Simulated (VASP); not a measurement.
Here is a VASP 6.6.1 calculation.

Contents of INCAR:

```
SYSTEM = LiH
PREC = Accurate
ENCUT = 750
EDIFF = 1E-6
ISMEAR = -1
SIGMA = 0.02
LREAL = .FALSE.
LASPH = .TRUE.
NELM = 120
ALGO = Normal
ISIF = 2
LWAVE = .FALSE.
LCHARG = .FALSE.
GGA = PE
NBANDS = 9
GGA_COMPAT = .FALSE.
```

Contents of KPOINTS:

```
Automatic mesh
0
G
  10 10 10
  0 0 0
```

The input POSCAR:

```
LiH
1.0
   -0.0697879694      2.0753340405      2.0753340405
    2.0753340405     -0.0697879694      2.0753340405
    2.0753340405      2.0753340405     -0.0697879694
Li H
1 1
Direct
   -0.0032212396     -0.0032212396     -0.0032212396
    0.2532212396      0.2532212396      0.2532212396
```

Potentials or basis: VASP PAW PBE potentials, release 64 (Li_sv, H).

Command:

```bash
$ cat potpaw_PBE.64/Li_sv/POTCAR potpaw_PBE.64/H/POTCAR > POTCAR
$ mpirun -np 1 vasp_std > vasp.out
```

**Question.** Estimate the pressure.

**Answer.** 1.2 GPa.

**Question.** What does it give for the band gap on the k mesh?

**Answer.** 4.24 eV (least direct gap 5.20 eV).

Stress tensor (GPa, compression positive):
```
1.25 0.89 0.89
0.89 1.25 0.89
0.89 0.89 1.25
```

Caveat: the cell differs from its parent crystal (strain along [111] -4.9%); the structure was generated, so it needn't be the stable form of LiH. A k mesh can miss the band edges.

The PBE single point behind this (2 atoms in its input) needed 12 s of wall time on one MPI rank of Intel Xeon 6975P-C (Granite Rapids). The host was shared, so the time is rough.
